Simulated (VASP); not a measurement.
## MgSc: single point with LDA

MgSc:

```
Mg Sc
1.0
     3.59645    0.00000    0.00000
     0.00000    3.59645    0.00000
     0.00000    0.00000    3.59645
Mg Sc
1 1
Direct
  0.00000 0.00000 0.00000
  0.48395 0.48395 0.48395
```

This cell differs from its parent crystal: all Sc atoms moved -0.100 Å, as atom 2 along Cartesian [1 1 1].

| Property | Result |
| --- | --- |
| Program | VASP 6.6.1 |
| Task | single point |
| Functional | LDA |
| Potentials or basis | VASP PAW LDA potentials, release 64 (Mg, Sc_sv) |
| Cutoff | 520 eV |
| k mesh | 14 × 14 × 14 |
| Occupations | gaussian, width 0.15 eV |
| Spin | no spin polarisation |

The pressure is -3.5 GPa and the largest force is 0.356 eV/Å. The band gap on the k mesh is zero (an odd number of electrons rules out a gap without spin polarisation).

Forces on the atoms (eV/Å):
```
Mg  -0.206 -0.206 -0.206
Sc   0.206  0.206  0.206
```

Stress tensor (GPa, compression positive):
```
-3.47  0.09  0.09
 0.09 -3.47  0.09
 0.09  0.09 -3.47
```

Levels at points of the mesh, in eV from the Fermi level:
```csv
k point,band 3,band 4,band 5,band 6,band 7,band 8,band 9,band 10,band 11,band 12
"(0.00, 0.00, 0.00)",-28.10,-28.10,-5.92,-0.13,-0.13,2.32,2.33,2.33,5.18,5.18
"(0.50, 0.00, 0.00)",-28.10,-28.10,-3.08,-2.99,0.46,1.24,1.24,2.46,3.21,6.92
"(0.50, 0.50, 0.00)",-28.18,-28.09,-2.17,-0.44,-0.25,-0.22,1.54,1.54,3.02,4.21
"(0.50, 0.50, 0.50)",-28.17,-28.17,-0.96,-0.96,-0.96,3.01,3.01,3.01,3.06,3.06
```

Wall time 100 s on 1 thread of Intel(R) Xeon(R) Platinum 8488C (Sapphire Rapids), on a shared host, peak memory 0.31 GiB.

Caveat: the cell differs from its parent crystal (all Sc atoms moved -0.100 Å, as atom 2 along Cartesian [1 1 1]); the cell stands under tension.
